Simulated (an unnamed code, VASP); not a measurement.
Al2O3: VASP beside the unnamed code

```
Al O
1.0
     1.48829    0.85927    5.92648
    -1.48829    0.85927    5.92648
     0.00000   -1.71853    5.92648
Al O
2 3
Direct
  0.79500 0.79500 0.79500
  0.30672 0.30672 0.30672
  0.97179 0.97179 0.97179
  0.41789 0.41789 0.41789
  0.19354 0.19354 0.19354
```

Alike in both runs: task single point; functional PBEsol; k mesh 9 × 9 × 9; occupations gaussian, width 0.05 eV; no spin polarisation.

|  | VASP | unnamed code |
| --- | --- | --- |
| version | VASP 6.6.1 | unnamed code |
| potentials or method | VASP PAW PBE potentials, release 64 (Al, O), cutoff 600 eV | scalar-relativistic, plane waves, PAW |
| valence electrons in the cell | 24 | 24 |

|  | VASP | unnamed code | unnamed code less VASP |
| --- | --- | --- | --- |
| gap on the k mesh at the Fermi level (eV) | 3.54 | 3.53 | -0.013 |
| least direct gap on the mesh (eV) | 3.54 | 3.53 | -0.013 |
| pressure (GPa) | 3.0 | 3.0 | -0.02 |
| traceless stress, the component that is largest in VASP (GPa) | -12.38 | -12.17 | +0.214 |
| rms of the force components (eV/Å) | 1.485 | 1.484 | -0.0009 |

VASP's potentials were made for PBE, not for PBEsol, and the unnamed code warns of the same on its side. Atom by atom the forces differ by 0.004 eV/Å (rms over components).

Run times:

|  | VASP | unnamed code |
| --- | --- | --- |
| wall time | not given | 3.7 s |
| run on | 1 core | 1 thread |
| processor | Intel Xeon 8259CL | Intel Xeon 6975P-C (Granite Rapids) |
| launch command | `mpirun -np 1 vasp_std > vasp.out` | `dft run input.yaml --threads 1 --pin off --max-ram 2048MiB --backend cpu --events-out ev --progress --plain --runs-dir out` |

Each time is that of a single run on a host shared with other jobs, which can slow it. A time includes anything else that the run computed. The unnamed code was a development build.
